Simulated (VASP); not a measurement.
# Al (Fm-3m) in VASP: single point with PBEsol

Aim: the single point of Al with PBEsol.

All numbers are computed with VASP 6.6.1; they aren't measurements. Logs are shortened: lines on timing, memory, paths and dates and some standing lists are left out, and cuts for length are marked.

## (1) The cell of the first run

Symmetry: Fm-3m, No. 225, cubic system. The conventional cell has a = 4.014 Å, b = 4.014 Å, c = 4.014 Å, α = 90.00°, β = 90.00°, γ = 90.00°. Within 3.7 Å of Al (site symmetry m-3m) lie 12 Al at 2.84 Å.

## (2) Single point, PBEsol

File INCAR:

```
PREC = Accurate
ENCUT = 500
EDIFF = 1E-6
ISMEAR = -1
SIGMA = 0.05
LREAL = False
LASPH = True
NELM = 120
ALGO = Normal
ISIF = 2
LWAVE = False
LCHARG = False
GGA = PS
NBANDS = 8
GGA_COMPAT = False
```

File KPOINTS:

```
Automatic mesh
0
Gamma
  20 20 20
```

File POSCAR:

```
Al
1.0
    2.8386355878      0.0000000000      0.0000000000
    1.4193177939      2.4583305311      0.0000000000
    1.4193177939      0.8194435104      2.3177362520
Al
1
Direct
    0.0000000000      0.0000000000      0.0000000000
```

Potentials or basis: VASP PAW PBE potentials, release 64 (Al).

Command:

```
cat potpaw_PBE.64/Al/POTCAR > POTCAR
mpirun -np 1 vasp_std > vasp.out
```

OUTCAR:

```text
PREC = Accurate
   ENCUT = 500
   EDIFF = 1E-6
   ISMEAR = -1
   LREAL = False
   LASPH = True
   NELM = 120
   ISIF = 2
   GGA = PS

 ion  position               nearest neighbor table
   1  0.000  0.000  0.000-

  LATTYP: Found a face centered cubic cell.
 ALAT       =     4.0144369469

  Lattice vectors:

 A1 = (   2.8386355878,   0.0000000000,   0.0000000000)
 A2 = (   1.4193177939,   2.4583305311,   0.0000000000)
 A3 = (   1.4193177939,   0.8194435104,   2.3177362520)

Analysis of symmetry for initial positions (statically):
=====================================================================
 Subroutine PRICEL returns:
 Original cell was already a primitive cell.

 Routine SETGRP: Setting up the symmetry group for a
 face centered cubic supercell.

 Subroutine GETGRP returns: Found 48 space group operations
 (whereof 48 operations were pure point group operations)
 out of a pool of 48 trial point group operations.

The static configuration has the point symmetry O_h .

Analysis of symmetry for dynamics (positions and initial velocities):
=====================================================================
 Subroutine PRICEL returns:
 Original cell was already a primitive cell.

 Routine SETGRP: Setting up the symmetry group for a
 face centered cubic supercell.

 Subroutine GETGRP returns: Found 48 space group operations
 (whereof 48 operations were pure point group operations)
 out of a pool of 48 trial point group operations.

The dynamic configuration has the point symmetry O_h .

 Subroutine INISYM returns: Found 48 space group operations
 (whereof 48 operations are pure point group operations),
 and found     1 'primitive' translations

----------------------------------------------------------------------------------------

                                     Primitive cell

  volume of cell :      16.1739

  direct lattice vectors                    reciprocal lattice vectors
     2.838635588  0.000000000  0.000000000     0.352281922 -0.203390062 -0.143818492
     1.419317794  2.458330531  0.000000000     0.000000000  0.406780125 -0.143818492
     1.419317794  0.819443510  2.317736252     0.000000000  0.000000000  0.431455477

  length of vectors
     2.838635588  2.838635588  2.838635588     0.431455477  0.431455477  0.431455477

[... 77 lines left out ...]
   NELM   =    120;   NELMIN=  2; NELMDL= -5     # of ELM steps
   EDIFF  = 0.1E-05   stopping-criterion for ELM
   LREAL  =      F    real-space projection
   EDIFFG = 0.1E-04   stopping-criterion for IOM
   NSW    =      0    number of steps for IOM
   IBRION =     -1    ionic relax: 0-MD 1-quasi-New 2-CG
   NFREE  =      0    steps in history (QN), initial steepest desc. (CG)
   ISIF   =      2    stress and relaxation
   ISYM   =      2    0-nonsym 1-usesym 2-fastsym
   POTIM  = 0.5000    time-step for ionic-motion
   TEBEG  =    0.0;   TEEND  =   0.0 temperature during run
   PSTRESS=    0.0 pullay stress
   NELECT =       3.0000    total number of electrons
   NUPDOWN=      -1.0000    fix difference up-down
   EMIN   =  10.00;   EMAX   =-10.00  energy-range for DOS
   EFERMI =   0.00;   METHOD = LEGACY
   ISMEAR =    -1;   SIGMA  =   0.05  broadening in eV -4-tet -1-fermi 0-gaus
   EFERMI_NEDOS =   21; number of points for ismear=-14 and -15
   IALGO  =     38    algorithm
   IMIX   =      4    mixing-type and parameters
     AMIX     =   0.40;   BMIX     =  1.00
     AMIX_MAG =   1.60;   BMIX_MAG =  1.00
  volume/ion in A,a.u.               =      16.17       109.15
  Fermi-wavevector in a.u.,A,eV,Ry     =   0.933635  1.764315 11.859857  0.871675
  Thomas-Fermi vector in A             =   2.060357
   LORBIT       =      0    0 simple, 1 ext, 2 COOP (PROOUT), +10 PAW based schemes
   GGA     = PS    functional components
   LHFCALC =     F    Hartree Fock is set to
   AEXX    =    0.0000 exact exchange contribution
   IVDW    =     0    specifies the selected vdW correction
   LEPSILON=     F    determine dielectric tensor
   LRPA    =     F    only Hartree local field effects (RPA)
 non-spin polarized calculation
  energy-cutoff  :      500.00
  volume of cell :       16.17
 maximum number of plane-waves:       424
 NGX is ok and might be reduce to    24

 number of electron       3.0000000 magnetization

 Free energy of the ion-electron system (eV)
  ---------------------------------------------------
  ext. energy  EPLUGINS =         0.00000000
  ---------------------------------------------------
  free energy    TOTEN  =        -4.09334038 eV

  energy without entropy =       -4.08971246  energy(sigma->0) =       -4.09152642

 E-fermi :   8.2081     XC(G=0): -10.3300

 val. band max:        8.1792566858   @ k =  -0.4000   0.3500   0.0000
 cond. band min:       8.2144868237   @ k =  -0.3000   0.5000   0.2000
 fundamental gap:      0.0352301380
 Fermi energy:         8.2080834454

 k-point     1 :       0.0000    0.0000    0.0000
  band No.  band energies     occupation
      1      -3.1094      2.00000
      2      20.8643      0.00000
      3      20.8643      0.00000
      4      20.8643      0.00000
      5      22.5080      0.00000
      6      22.5080      0.00000
      7      22.5080      0.00000
      8      24.7883      0.00000
[... 243 lines left out ...]
 k-point    24 :      -0.3500    0.0500   -0.0000
  band No.  band energies     occupation
      1       0.6053      2.00000
      2       7.6060      1.99999
      3      17.5895      0.00000
      4      20.1742      0.00000
      5      20.2047      0.00000
      6      21.5861      0.00000
      7      23.2789      0.00000
      8      25.8815      0.00000

 [... further k-points ...]

------------------------ aborting loop because EDIFF is reached ----------------------------------------

  FORCE on cell =-STRESS in cart. coord.  units (eV):
  Direction    XX          YY          ZZ          XY          YZ          ZX
  --------------------------------------------------------------------------------------
  -------------------------------------------------------------------------------------
  Total        0.0053427      0.0053427      0.0053427     -0.0000000      0.0000000      0.0000000
  in kB        0.5292488      0.5292488      0.5292488     -0.0000000      0.0000000      0.0000000
  external PRESSURE =       0.5292488 kB  Pullay stress =       0.0000000 kB

 VOLUME and BASIS-vectors are now :
 -----------------------------------------------------------------------------
  energy-cutoff  :      500.00
  volume of cell :       16.17
      direct lattice vectors                 reciprocal lattice vectors
     2.838635588  0.000000000  0.000000000     0.352281922 -0.203390062 -0.143818492
     1.419317794  2.458330531  0.000000000     0.000000000  0.406780125 -0.143818492
     1.419317794  0.819443510  2.317736252     0.000000000  0.000000000  0.431455477

 POSITION                                       TOTAL-FORCE (eV/Angst)
 -----------------------------------------------------------------------------------
      0.00000      0.00000      0.00000        -0.000000     -0.000000      0.000000
 -----------------------------------------------------------------------------------
    total drift:                               -0.000000      0.000000      0.000000

  FREE ENERGIE OF THE ION-ELECTRON SYSTEM (eV)
  ---------------------------------------------------
  free  energy   TOTEN  =        -4.0933403845 eV

  energy  without entropy=       -4.0897124640  energy(sigma->0) =       -4.09152642
```

It took 15 s on 1 thread of Intel Xeon (Emerald Rapids), shared host; peak memory 0.15 GiB.

Results:

| Item | Value |
| --- | --- |
| Free energy | -4.0933 eV |
| Pressure | 0.1 GPa |
| Band gap on the k mesh | zero (an odd number of electrons rules out a gap without spin polarisation) |

Levels at points of the mesh, in eV from the Fermi level:
```csv
k point,band 1,band 2,band 3,band 4,band 5
"(0.00, 0.00, 0.00)",-11.32,12.66,12.66,12.66,14.30
"(0.50, 0.00, 0.00)",-4.72,-4.45,11.48,11.48,11.56
"(0.50, 0.50, 0.00)",-3.02,-1.66,5.21,5.63,5.63
```

Caveat: the PAW data sets were made with another functional, which shifts forces and pressure a little.

The gap in the log of VASP goes by the Fermi energy; the results here count the filled bands.